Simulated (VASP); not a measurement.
# Rh (I4/mmm) in VASP: notebook, part 2 of 2

VASP 6.6.1. The steps go on from the part before.

## Step 4: Single point, r2SCAN (strain +0.000 along x and y, -0.015 along z)

POSCAR

```
Rh
1.0
    0.0000000000      1.9015500000      1.8730267500
    1.9015500000      0.0000000000      1.8730267500
    1.9015500000      1.9015500000      0.0000000000
Rh
1
Direct
    0.0000000000      0.0000000000      0.0000000000
```

INCAR.step1

```
PREC = Accurate
ENCUT = 520
ISMEAR = 0
SIGMA = 0.15
LREAL = False
LASPH = True
NELM = 60
NBANDS = 14
GGA = PE
ALGO = Normal
EDIFF = 1E-4
LWAVE = True
LCHARG = False
```

INCAR.step2

```
PREC = Accurate
ENCUT = 520
EDIFF = 1E-6
ISMEAR = 0
SIGMA = 0.15
LREAL = False
LASPH = True
NELM = 60
ALGO = Normal
ISIF = 2
LWAVE = False
LCHARG = False
METAGGA = R2SCAN
LMIXTAU = True
NBANDS = 14
ISTART = 1
```

KPOINTS

```
regular mesh
0
Gamma
  22 22 22
```

Potentials or basis: VASP PAW PBE potentials, release 64 (Rh_pv).

Started as:

```bash
$ cat potpaw_PBE.64/Rh_pv/POTCAR > POTCAR
$ cp INCAR.step1 INCAR
$ mpirun -np 1 vasp_std > vasp.out
$ cp INCAR.step2 INCAR
$ mpirun -np 1 vasp_std > vasp.out
```

OUTCAR:

```text
PREC = Accurate
   ENCUT = 520
   EDIFF = 1E-6
   ISMEAR = 0
   LREAL = False
   LASPH = True
   NELM = 60
   ISIF = 2
   METAGGA = R2SCAN
   ISTART = 1

 ion  position               nearest neighbor table
   1  0.000  0.000  0.000-

  LATTYP: Found a body centered tetragonal cell.
 ALAT       =     2.6891977995
 C/A-ratio  =     1.3930003589

  Lattice vectors:

 A1 = (   0.0000000000,  -1.9015500000,  -1.8730267500)
 A2 = (   0.0000000000,   1.9015500000,  -1.8730267500)
 A3 = (   1.9015500000,   0.0000000000,   1.8730267500)

Analysis of symmetry for initial positions (statically):
=====================================================================
 Subroutine PRICEL returns:
 Original cell was already a primitive cell.

 Routine SETGRP: Setting up the symmetry group for a
 body centered tetragonal supercell.

 Subroutine GETGRP returns: Found 16 space group operations
 (whereof 16 operations were pure point group operations)
 out of a pool of 16 trial point group operations.

The static configuration has the point symmetry D_4h.

Analysis of symmetry for dynamics (positions and initial velocities):
=====================================================================
 Subroutine PRICEL returns:
 Original cell was already a primitive cell.

 Routine SETGRP: Setting up the symmetry group for a
 body centered tetragonal supercell.

 Subroutine GETGRP returns: Found 16 space group operations
 (whereof 16 operations were pure point group operations)
 out of a pool of 16 trial point group operations.

The dynamic configuration has the point symmetry D_4h.

 Subroutine INISYM returns: Found 16 space group operations
 (whereof 16 operations are pure point group operations),
 and found     1 'primitive' translations

----------------------------------------------------------------------------------------

                                     Primitive cell

  volume of cell :      13.5453

  direct lattice vectors                    reciprocal lattice vectors
[... 113 lines left out ...]
   IVDW    =     0    specifies the selected vdW correction
   LEPSILON=     F    determine dielectric tensor
   LRPA    =     F    only Hartree local field effects (RPA)
 non-spin polarized calculation
 Gauss-broadening in eV      SIGMA  =   0.15
  energy-cutoff  :      520.00
  volume of cell :       13.55
 maximum number of plane-waves:       378
   NGX =  9   NGY =  9   NGZ =  9

 number of electron      15.0000007 magnetization

 Free energy of the ion-electron system (eV)
  ---------------------------------------------------
  ext. energy  EPLUGINS =         0.00000000
  ---------------------------------------------------
  free energy    TOTEN  =       -24.13928318 eV

  energy without entropy =      -24.12512750  energy(sigma->0) =      -24.13220534

 E-fermi :  12.0032     XC(G=0): -15.3176

 val. band max:       12.0028696365   @ k =  -0.0909   0.2273   0.1818
 cond. band min:      12.0034216659   @ k =  -0.2727   0.1364   0.0909
 fundamental gap:      0.0005520293
 Fermi energy:        12.0032061765

 k-point     1 :       0.0000    0.0000    0.0000
  band No.  band energies     occupation
      1     -35.8075      2.00000
      2     -35.8075      2.00000
      3     -35.7983      2.00000
      4       3.7156      2.00000
      5       8.7076      2.00000
      6       8.7076      2.00000
      7       8.8774      2.00000
      8      10.8115      2.00000
      9      11.0160      2.00000
     10      28.7181      0.00000
     11      29.3776      0.00000
     12      34.3886      0.00000
     13      34.3886      0.00000
     14      34.8912      0.00000
[... 377 lines left out ...]
      1     -36.6197      2.00000
      2     -35.9305      2.00000
      3     -35.9196      2.00000
      4       5.6189      2.00000
      5       8.6208      2.00000
      6       8.6881      2.00000
      7      11.7733      1.96983
      8      12.5573      0.00000
      9      13.6140      0.00000
     10      21.4475      0.00000
     11      28.4358      0.00000
     12      29.3774      0.00000
     13      34.2418      0.00000
     14      34.4514      0.00000

 [... further k-points ...]

------------------------ aborting loop because EDIFF is reached ----------------------------------------

  FORCE on cell =-STRESS in cart. coord.  units (eV):
  Direction    XX          YY          ZZ          XY          YZ          ZX
  --------------------------------------------------------------------------------------
  -------------------------------------------------------------------------------------
  Total        0.3219911      0.3219911      0.6447549      0.0000000      0.0000000      0.0000000
  in kB       38.0859623     38.0859623     76.2633268      0.0000000      0.0000000      0.0000000
  external PRESSURE =      50.8117505 kB  Pullay stress =       0.0000000 kB

 VOLUME and BASIS-vectors are now :
 -----------------------------------------------------------------------------
  energy-cutoff  :      520.00
  volume of cell :       13.55
      direct lattice vectors                 reciprocal lattice vectors
     0.000000000  1.901550000  1.873026750    -0.262943388  0.262943388  0.266947602
     1.901550000  0.000000000  1.873026750     0.262943388 -0.262943388  0.266947602
     1.901550000  1.901550000  0.000000000     0.262943388  0.262943388 -0.266947602

 POSITION                                       TOTAL-FORCE (eV/Angst)
 -----------------------------------------------------------------------------------
      0.00000      0.00000      0.00000         0.000000      0.000000     -0.000000
 -----------------------------------------------------------------------------------
    total drift:                                0.000000      0.000000      0.000000

  FREE ENERGIE OF THE ION-ELECTRON SYSTEM (eV)
  ---------------------------------------------------
  free  energy   TOTEN  =       -24.1392831803 eV

  energy  without entropy=      -24.1251275020  energy(sigma->0) =      -24.13220534
```

OSZICAR.step1:

```text
N       E                     dE             d eps       ncg     rms          rms(c)
DAV:   1     0.119263094858E+03    0.11926E+03   -0.87981E+03 23478   0.115E+03
DAV:   2    -0.619445793618E+01   -0.12546E+03   -0.11995E+03 25992   0.340E+02
DAV:   3    -0.773777015433E+01   -0.15433E+01   -0.15410E+01 27846   0.415E+01
DAV:   4    -0.774334550988E+01   -0.55754E-02   -0.55752E-02 26664   0.255E+00
DAV:   5    -0.774339357613E+01   -0.48066E-04   -0.48064E-04 27282   0.209E-01    0.106E+01
DAV:   6    -0.727003063714E+01    0.47336E+00   -0.77963E-01 24702   0.123E+01    0.376E+00
DAV:   7    -0.725215268890E+01    0.17878E-01   -0.18770E-02 27270   0.172E+00    0.173E+00
DAV:   8    -0.724872897968E+01    0.34237E-02   -0.34820E-03 24672   0.795E-01    0.226E-01
DAV:   9    -0.724857506844E+01    0.15391E-03   -0.92491E-05 15948   0.136E-01    0.110E-02
DAV:  10    -0.724857641130E+01   -0.13429E-05   -0.57003E-06 11946   0.296E-02
   1 F= -.72485764E+01 E0= -.72412162E+01  d E =-.147205E-01
```

Run time: 3.4 min. Hardware: 1 thread of Intel Xeon 6975P-C (Granite Rapids), shared host; peak memory 0.25 GiB.

What came out:

* Free energy: -24.1393 eV
* Pressure: 5.1 GPa
* Band gap on the k mesh: zero (an odd number of electrons rules out a gap without spin polarisation)

Stress tensor (GPa, compression positive):
```
3.81 0.00 0.00
0.00 3.81 0.00
0.00 0.00 7.63
```

Caveat: the cell differs from its parent crystal (strain +0.000 along x and y, -0.015 along z); the cell stands under pressure; the PAW data sets were made with another functional, which shifts forces and pressure a little.

## Step 5: Single point, r2SCAN (strain +0.015 along x and y, +0.000 along z)

POSCAR

```
Rh
1.0
    0.0000000000      1.9300732500      1.9015500000
    1.9300732500      0.0000000000      1.9015500000
    1.9300732500      1.9300732500      0.0000000000
Rh
1
Direct
    0.0000000000      0.0000000000      0.0000000000
```

INCAR.step1

```
PREC     = Accurate       # precision mode
ENCUT    = 520            # plane-wave cutoff, eV
ISMEAR   = 0              # smearing method
SIGMA    = 0.15           # smearing width, eV
LREAL    = F              # projectors in reciprocal space
LASPH    = T              # aspherical terms in the spheres
NELM     = 60             # most SCF steps
NBANDS   = 14             # bands
GGA      = PE             # functional
ALGO     = Normal         # electronic algorithm
EDIFF    = 1E-4           # SCF threshold, eV
LWAVE    = T              # write WAVECAR
LCHARG   = F              # write CHGCAR
```

INCAR.step2

```
PREC     = Accurate       # precision mode
ENCUT    = 520            # plane-wave cutoff, eV
EDIFF    = 1E-6           # SCF threshold, eV
ISMEAR   = 0              # smearing method
SIGMA    = 0.15           # smearing width, eV
LREAL    = F              # projectors in reciprocal space
LASPH    = T              # aspherical terms in the spheres
NELM     = 60             # most SCF steps
ALGO     = Normal         # electronic algorithm
ISIF     = 2              # what is computed and relaxed
LWAVE    = F              # write WAVECAR
LCHARG   = T              # write CHGCAR
METAGGA  = R2SCAN         # meta-GGA
LMIXTAU  = T            
LELF     = T              # ELF
LVHAR    = T            
NBANDS   = 14             # bands
ISTART   = 1
```

KPOINTS

```
Automatic mesh
0
Gamma
  22 22 22
```

Started as:

```bash
$ cat potpaw_PBE.64/Rh_pv/POTCAR > POTCAR
$ cp INCAR.step1 INCAR
$ mpirun -np 1 vasp_std > vasp.out
$ cp INCAR.step2 INCAR
$ mpirun -np 1 vasp_std > vasp.out
```

Run time: 3.7 min. Hardware: 1 thread of Intel Xeon 6975P-C (Granite Rapids), shared host; peak memory 0.25 GiB.

The run converged. Its results:

```yaml
Free_energy: -24.1344 eV
Pressure: -7.3 GPa
Band_gap_on_the_k_mesh: zero (an odd number of electrons rules out a gap without spin polarisation)
```

Stress tensor (GPa, compression positive):
```
-8.35  0.00  0.00
 0.00 -8.35  0.00
 0.00  0.00 -5.05
```

Levels at points of the mesh, in eV from the Fermi level:
```csv
k point,band 3,band 4,band 5,band 6,band 7,band 8,band 9,band 10,band 11,band 12
"(0.00, 0.00, 0.00)",-47.72,-7.95,-3.07,-3.07,-2.91,-1.12,-0.93,16.74,17.43,22.16
"(0.50, 0.00, 0.00)",-47.81,-6.07,-3.21,-3.04,0.52,0.60,0.95,8.78,16.28,17.43
"(0.50, 0.50, 0.00)",-48.00,-6.25,-5.90,0.48,1.01,1.01,3.67,12.78,13.64,13.64
"(0.50, 0.00, 0.50)",-47.97,-6.25,-5.89,0.49,0.93,1.06,3.34,12.35,13.84,14.00
```

Caveat: the cell differs from its parent crystal (strain +0.015 along x and y, +0.000 along z); the cell stands under tension; an empty level that is flat over the whole mesh can mark a ghost state of the potentials, or a narrow d or f band; the PAW data sets were made with another functional, which shifts forces and pressure a little.

## Step 6: The runs side by side

```tsv
cell	gap on the mesh (eV)	pressure (GPa)
a = 2.670, b = 2.670, c = 2.609 Å, angles 60.8, 60.8, 58.5°, 1 atom	none	15.6
a = 2.690, b = 2.690, c = 2.609 Å, angles 61.0, 61.0, 58.0°, 1 atom	none	10.8
a = 2.669, b = 2.669, c = 2.689 Å, angles 59.8, 59.8, 60.5°, 1 atom	none	5.1
a = 2.709, b = 2.709, c = 2.730 Å, angles 59.8, 59.8, 60.5°, 1 atom	none	-7.3
```

Alike in all rows: task single point; level r2SCAN; potentials or basis VASP PAW PBE potentials, release 64 (Rh_pv); no spin polarisation; k mesh 22 × 22 × 22; cutoff (eV) 520; smearing gaussian 0.15 eV.

Caveats: the PAW data sets were made with another functional, which shifts forces and pressure a little; an empty level that is flat over the whole mesh can mark a ghost state of the potentials, or a narrow d or f band (at least some runs); the stress differs along the axes, from 7 to 20 GPa (at least some runs); the stress differs along the axes, from -0 to 16 GPa (at least some runs); the cell stands under pressure (at least some runs); the cell stands under tension (at least some runs).

Total energies depend on the potentials used, so only differences within one code and one set of settings carry meaning.
